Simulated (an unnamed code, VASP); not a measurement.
## Fe in VASP and in the unnamed code

```xyz
4
Lattice="2.4858 0.0000 0.0000 -1.2429 2.1528 0.0000 0.0000 0.0000 8.1459" Properties=species:S:1:pos:R:3 pbc="T T T"
Fe    0.0000    0.0000    0.0000
Fe    0.0000    0.0000    4.0730
Fe    0.0000    1.4352    2.0365
Fe    1.2429    0.7176    6.1094
```

Alike in both runs: task single point; functional BLYP; k mesh 19 × 19 × 5; occupations fermi-dirac, width 0.05 eV; collinear spin.

|  | VASP | unnamed code |
| --- | --- | --- |
| version | VASP 6.6.1 | unnamed code |
| potentials or method | VASP PAW PBE potentials, release 64 (Fe) | plane waves (420 eV) with PAW, scalar-relativistic |
| plane-wave cutoff (eV) | 520 | 420 |
| valence electrons in the cell | 32 | 64 |

|  | VASP | unnamed code | unnamed code less VASP |
| --- | --- | --- | --- |
| net moment per atom (μB) | 0.32 | 0.38 | +0.055 |
| size of the moment on the site where the two differ most (μB) | 0.67 | 1.44 | +0.767 |

VASP's potentials were made for PBE, not for BLYP. Site moments also hang on the region over which each program counts them. VASP's potentials hold 32 valence electrons a cell and the unnamed code's 64, so a difference there can come from the potentials and not from the codes. The unnamed code's warnings: look outside group, seeded moment not kept, stability check not made.

Time and hardware:

|  | VASP | unnamed code |
| --- | --- | --- |
| wall time | not given | 6.8 min |
| run on | 1 core | 2 threads |
| processor | AMD EPYC 9R45 (Zen 5) | Arm Neoverse V1 |
| launch command | `mpirun -np 1 vasp_std > vasp.out` | not recorded |

Each run was timed once on a host shared with other jobs, which can slow it. A time includes anything else that the run computed. The unnamed code was a development build. These times show the scale of the cost.
